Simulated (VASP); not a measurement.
Here is a VASP 6.6.1 calculation.

The input INCAR:

```
SYSTEM = NiO2
ALGO = Normal
EDIFF = 1E-6
ENCUT = 700
GGA = PS
GGA_COMPAT = .FALSE.
ISIF = 2
ISMEAR = 0
LASPH = .TRUE.
LCHARG = .FALSE.
LREAL = .FALSE.
LWAVE = .FALSE.
NBANDS = 22
NELM = 120
PREC = Accurate
SIGMA = 0.05
```

Contents of KPOINTS:

```
k-points
0
G
  12 12 6
  0 0 0
```

POSCAR

```
NiO2
1.0
    2.7656549825      0.0000000000      0.0000000000
   -1.3828274913      2.3951274729      0.0000000000
    0.0000000000      0.0000000000      5.0387468126
Ni O
1 2
Direct
    0.0000000000      0.0000000000      0.5000000000
    0.6666666667      0.3333333333      0.6373845568
    0.3333333333      0.6666666667      0.3626154432
```

Potentials or basis: VASP PAW PBE potentials, release 64 (Ni_sv_GW, O).

Run with:

```sh
$ cat potpaw_PBE.64/Ni_sv_GW/POTCAR potpaw_PBE.64/O/POTCAR > POTCAR
$ mpirun -np 1 vasp_std > vasp.out
```

Q: Predict the band gap on the k mesh.

A: 0.91 eV (least direct gap 1.48 eV).

Q: What does it give for the largest force?

A: 5.895 eV/Å.

Q: What does it give for the pressure?

A: 47.3 GPa.

Forces on the atoms (eV/Å):
```
Ni   0.000  0.000  0.000
O    0.000  0.000  5.895
O    0.000  0.000 -5.895
```

Caveat: the stress differs along the axes, from 38 to 52 GPa; the PAW data sets were made with another functional, which shifts forces and pressure a little; the run has no spin polarisation. Spin polarisation is off, so any magnetic state and its effect on volume and gap are missing.

Cost: the PBEsol single point behind this (3 atoms in its input) took 1.9 min (wall time) on one MPI rank of Intel Xeon Platinum 8488C (Sapphire Rapids). The host was shared, so the time is rough.
